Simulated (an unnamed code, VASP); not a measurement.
## Hf3Ta2F in VASP and in the unnamed code

```
Hf Ta F
1.0
     5.35273    0.00000    0.00000
    -2.67637    4.63560    0.00000
     0.00000    0.00000    3.90868
Hf Ta F
3 2 1
Direct
  0.00000 0.50000 0.50000
  0.50000 0.00000 0.50000
  0.50000 0.50000 0.50000
  0.33333 0.66667 0.00000
  0.66667 0.33333 0.00000
  0.00000 0.00000 0.00000
```

Change from the starting cell: species swapped into the TbGa2Co3 type (P6/mmm, No. 191).

Alike in both runs: task single point; functional PBE; k mesh 6 × 6 × 4; occupations gaussian, width 0.1 eV; collinear spin.

|  | VASP | unnamed code |
| --- | --- | --- |
| version | VASP 6.6.1 | unnamed code |
| potentials or method | VASP PAW PBE potentials, release 64 (Hf_pv, Ta_pv, F) | scalar-relativistic, plane waves, PAW |
| plane-wave cutoff (eV) | 600 | 420 |
| valence electrons in the cell | 59 | 111 |

```csv
,VASP,unnamed code,unnamed code less VASP
gap on the k mesh at the Fermi level (eV),none,none,-
net moment per atom (μB),0.00,0.00,0.000
```

A gap of «none» marks a metal or a gap that the smearing closes. VASP's potentials hold 59 valence electrons a cell and the unnamed code's 111, so a difference there can come from the potentials and not from the codes. The unnamed code's warnings: seeded moment not kept.

The k mesh is coarse, so the values compare programs but aren't converged. Spin-orbit coupling is off throughout.

Time and hardware:

- unnamed code: 60 s of wall time on 1 thread of an Arm Neoverse V1, started by `dft run input.yaml --threads 1 --pin off --max-ram 2560MiB --backend cpu --events-out ev --progress --plain --runs-dir out`.

Each run was timed once on a shared host, so it is rough. A run may also have computed things that aren't shown. The unnamed code was a development build. These times show the scale of the cost.
